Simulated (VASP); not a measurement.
Crystal: SrHg3O4.

```
CELL_PARAMETERS angstrom
4.99948 -0.12398 -0.06140
-0.12398 4.96868 -0.03798
-0.06140 -0.03798 5.01845
ATOMIC_POSITIONS crystal
Sr 0.02935 0.98720 0.99440
Hg 0.95899 0.55513 0.48108
Hg 0.51007 0.93809 0.52747
Hg 0.52619 0.52200 0.98582
O 0.49671 0.98355 0.01719
O 0.49273 0.49671 0.50555
O 0.95491 0.07249 0.47478
O 0.03104 0.44483 0.01371
```

```yaml
Program: VASP 6.6.1
Task: relaxation of cell and atoms
Functional: PBE
Potentials_or_basis: VASP PAW PBE potentials, release 64 (Sr_sv, Hg, O)
Cutoff: 600 eV
k_mesh: 4 × 4 × 4
Occupations: gaussian, width 0.2 eV
Spin: no spin polarisation
```

At the start: pressure 4.4 GPa; volume 15.57 Å³/atom.

Where does the relaxation end?

Over 19 steps the energy falls by 163.5 meV/atom and the volume is 15.66 Å³/atom (+0.6 %); space group P1 (No. 1, to 0.1 Å) before, Pm-3m (No. 221, to 0.1 Å).

The path:
| step | energy change (eV) | largest force (eV/Å) | pressure (GPa) | volume (Å³) |
| --- | --- | --- | --- | --- |
| 1 | 0.0000 | 2.1771 | 4.37 | 124.56 |
| 2 | -0.5642 | 1.0205 | -3.57 | 132.35 |
| 3 | -0.5937 | 0.8995 | -5.28 | 134.87 |
| 4 | -1.0147 | 0.6643 | -1.54 | 128.03 |
| 5 | -1.0976 | 0.6445 | 2.00 | 123.58 |
| 6 | -1.1961 | 0.4282 | 0.44 | 125.16 |
| 7 | -1.2150 | 0.3453 | -0.43 | 126.23 |
| 8 | -1.2468 | 0.2716 | 0.08 | 125.36 |
| 9 | -1.2657 | 0.3825 | 1.20 | 123.88 |
| 10 | -1.2828 | 0.3534 | 0.28 | 124.94 |
| 11 | -1.2883 | 0.3246 | -0.56 | 126.01 |
| 12 | -1.2978 | 0.1592 | -0.15 | 125.46 |
| 13 | -1.3008 | 0.1074 | 0.28 | 124.94 |
| 14 | -1.3034 | 0.0838 | -0.05 | 125.32 |
| 15 | -1.3044 | 0.0844 | -0.38 | 125.75 |
| 16 | -1.3065 | 0.0627 | -0.16 | 125.45 |
| 17 | -1.3076 | 0.0334 | 0.17 | 125.04 |
| 18 | -1.3079 | 0.0257 | 0.00 | 125.24 |
| 19 | -1.3080 | 0.0239 | -0.04 | 125.30 |

Final structure:
```
Sr Hg O
1.0
     5.00126    0.00335    0.00170
     0.00409    5.00189    0.00099
    -0.00048   -0.00072    5.00886
Sr Hg O
1 3 4
Direct
  0.00059 0.00039 0.00000
  0.99918 0.50034 0.50022
  0.49971 0.00063 0.50032
  0.50103 0.49956 0.00078
  0.50038 0.99965 0.99983
  0.49937 0.49874 0.49953
  0.99986 0.00023 0.49974
  0.99987 0.50045 0.99957
```

Cost: the PBE cell relaxation behind this (8 atoms in its input) took 23 min of wall time on one MPI rank of Intel Xeon 6975P-C (Granite Rapids). The command was `mpirun -np 1 vasp_std > vasp.out`. The host was shared with other jobs, which can slow a run.
